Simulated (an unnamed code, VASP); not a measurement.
# One calculation of Rb, two programs

The input INCAR:

```
SYSTEM = Rb
PREC = Accurate
ENCUT = 520
EDIFF = 1E-6
ISMEAR = 0
SIGMA = 0.15
LREAL = .False.
LASPH = .True.
NELM = 80
ALGO = Fast
ISIF = 2
LWAVE = .False.
LCHARG = .False.
GGA = PE
NBANDS = 10
```

Contents of KPOINTS:

```
Automatic mesh
0
Gamma
  12 12 12
  0 0 0
```

Contents of POSCAR:

```
Rb
1.0
   -2.8060000000      2.8165225000      2.8165225000
    2.8060000000     -2.7954775000      2.7954775000
    2.8060000000      2.7954775000     -2.7954775000
Rb
1
Direct
    0.0000000000      0.0000000000      0.0000000000
```

Input for the unnamed code:

```yaml
crystal:
  lattice:
    - [-2.806, 2.8165225, 2.8165225]
    - [2.806, -2.7954775, 2.7954775]
    - [2.806, 2.7954775, -2.7954775]
  atoms:
    - { symbol: Rb, position: [0.0, 0.0, 0.0] }
basis:
  ecutwfc: 420
kpoints:
  mp_grid: { grid: [12, 12, 12] }
hamiltonian:
  xc: pbe
scf:
  occupations: { method: gaussian, width: 0.15 }
output:
  forces: true
  stress: true
  eigenvalues: true
```

Change from the starting cell: strain +0.0075 x Voigt [0, 0, 0, 1, 0, 0], atoms carried along.

Alike in both runs: task single point; functional PBE; k mesh 12 × 12 × 12; occupations gaussian, width 0.15 eV; no spin polarisation.

|  | VASP | unnamed code |
| --- | --- | --- |
| version | VASP 6.6.1 | unnamed code |
| potentials or method | VASP PAW PBE potentials, release 64 (Rb_sv) | scalar-relativistic, plane waves, PAW |
| plane-wave cutoff (eV) | 520 | 420 |
| valence electrons in the cell | 9 | 9 |

|  | VASP | unnamed code | unnamed code less VASP |
| --- | --- | --- | --- |
| gap on the k mesh at the Fermi level (eV) | none | none | - |
| pressure (GPa) | 0.1 | 0.1 | 0.00 |

A gap of «none» marks a metal or a gap that the smearing closes. With one functional, cell and mesh, what is left measures potentials, basis and numerics.

Time and hardware:

|  | unnamed code | VASP |
| --- | --- | --- |
| wall time | 13 s | not given |
| run on | 1 thread | 1 core |
| processor | Arm Neoverse V1 | AMD EPYC 9R45 (Zen 5) |
| launch command | `dft run input.yaml --threads 1 --pin off --max-ram 2560MiB --backend cpu --events-out ev --progress --plain --runs-dir out` | `mpirun -np 1 vasp_std > vasp.out` |

Each run was timed once on a host shared with other jobs, which can slow it. A time includes anything else that the run computed. The unnamed code was a development build.
